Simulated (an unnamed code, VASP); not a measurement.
**One calculation of Ba3Ti4O11, two programs**

INCAR

```
SYSTEM = Ba3Ti4O11
PREC = Accurate
ENCUT = 520
EDIFF = 1E-6
ISMEAR = 0
SIGMA = 0.05
LREAL = Auto
LASPH = .TRUE.
NELM = 60
ALGO = Normal
ISIF = 2
LWAVE = .FALSE.
LCHARG = .FALSE.
LDIPOL = .TRUE.
IDIPOL = 3
DIPOL = 0.5 0.5 0.500
GGA = PS
IBRION = 2
NSW = 80
EDIFFG = -0.02
KPAR = 4
```

KPOINTS

```
Automatic mesh
0
G
  7 7 1
  0 0 0
```

Contents of POSCAR:

```
Ba3Ti4O11
1.0
    3.9698624749      0.0000000000      0.0000000000
    0.0000000000      3.9698624749      0.0000000000
    0.0000000000      0.0000000000     26.9096649063
Ti O Ba
4 11 3
Direct
    0.5000000000      0.5000000000      0.2787102711
    0.5000000000      0.5000000000      0.4262367570
    0.5000000000      0.5000000000      0.5737632430
    0.5000000000      0.5000000000      0.7212897289
    0.5000000000      0.0000000000      0.2787102711
    0.0000000000      0.5000000000      0.2787102711
    0.5000000000      0.5000000000      0.3524735140
    0.5000000000      0.0000000000      0.4262367570
    0.0000000000      0.5000000000      0.4262367570
    0.5000000000      0.5000000000      0.5000000000
    0.5000000000      0.0000000000      0.5737632430
    0.0000000000      0.5000000000      0.5737632430
    0.5000000000      0.5000000000      0.6475264860
    0.5000000000      0.0000000000      0.7212897289
    0.0000000000      0.5000000000      0.7212897289
    0.0000000000      0.0000000000      0.3524735140
    0.0000000000      0.0000000000      0.5000000000
    0.0000000000      0.0000000000      0.6475264860
```

Input for the unnamed code:

```yaml
crystal:
  lattice:
    - [3.9698624749, 0.0, 0.0]
    - [0.0, 3.9698624749, 0.0]
    - [0.0, 0.0, 26.9096649063]
  atoms:
    - { symbol: Ti, position: [0.5, 0.5, 0.2787102711] }
    - { symbol: O, position: [0.5, 0.0, 0.2787102711] }
    - { symbol: O, position: [0.0, 0.5, 0.2787102711] }
    - { symbol: Ba, position: [0.0, 0.0, 0.352473514] }
    - { symbol: O, position: [0.5, 0.5, 0.352473514] }
    - { symbol: Ti, position: [0.5, 0.5, 0.426236757] }
    - { symbol: O, position: [0.5, 0.0, 0.426236757] }
    - { symbol: O, position: [0.0, 0.5, 0.426236757] }
    - { symbol: Ba, position: [0.0, 0.0, 0.5] }
    - { symbol: O, position: [0.5, 0.5, 0.5] }
    - { symbol: Ti, position: [0.5, 0.5, 0.573763243] }
    - { symbol: O, position: [0.5, 0.0, 0.573763243] }
    - { symbol: O, position: [0.0, 0.5, 0.573763243] }
    - { symbol: Ba, position: [0.0, 0.0, 0.647526486] }
    - { symbol: O, position: [0.5, 0.5, 0.647526486] }
    - { symbol: Ti, position: [0.5, 0.5, 0.7212897289] }
    - { symbol: O, position: [0.5, 0.0, 0.7212897289] }
    - { symbol: O, position: [0.0, 0.5, 0.7212897289] }
basis:
  ecutwfc: 420
kpoints:
  mp_grid: { grid: [7, 7, 1] }
hamiltonian:
  xc: pbesol
scf:
  occupations: { method: gaussian, width: 0.05 }
output:
  forces: true
  eigenvalues: true
  write_density: true
  write_potential: true
  elf: true
  volumetric_format: npy
relax:
  adjacent_minimum: "off"
  f_tol: 0.02
  max_steps: 60
efield:
  axis: 3
  dipole_correction: true
  ramp_width: 0.04
```

Alike in both runs: task relaxation of the atoms; functional PBEsol; k mesh 7 × 7 × 1; occupations gaussian, width 0.05 eV; no spin polarisation.

|  | VASP | unnamed code |
| --- | --- | --- |
| version | VASP 6.6.1 | unnamed code |
| potentials or method | VASP PAW PBE potentials, release 64 (Ti_sv, O, Ba_sv) | scalar-relativistic, plane waves, PAW |
| plane-wave cutoff (eV) | 520 | 420 |
| valence electrons in the cell | 144 | 144 |

```csv
,VASP,unnamed code,unnamed code less VASP
"gap on the k mesh at the Fermi level, each at its own relaxed structure (eV)",0.78,0.89,+0.109
```

VASP's potentials were made for PBE, not for PBEsol. The unnamed code's warnings: xc potential rough in thin density.

Neither program's run includes spin-orbit coupling.

Time and hardware:

- unnamed code: 145 s of wall time on 2 threads of an Intel Xeon Platinum 8375C (Ice Lake), started by `dft run input.yaml --threads 2 --pin off --max-ram 5120MiB --backend cpu --events-out ev --progress --plain --runs-dir out`.

Each run was timed once on a host shared with other jobs, which can slow it. The unnamed code's time covers its whole relaxation, of 6 steps. The unnamed code was a development build. These times show the scale of the cost.
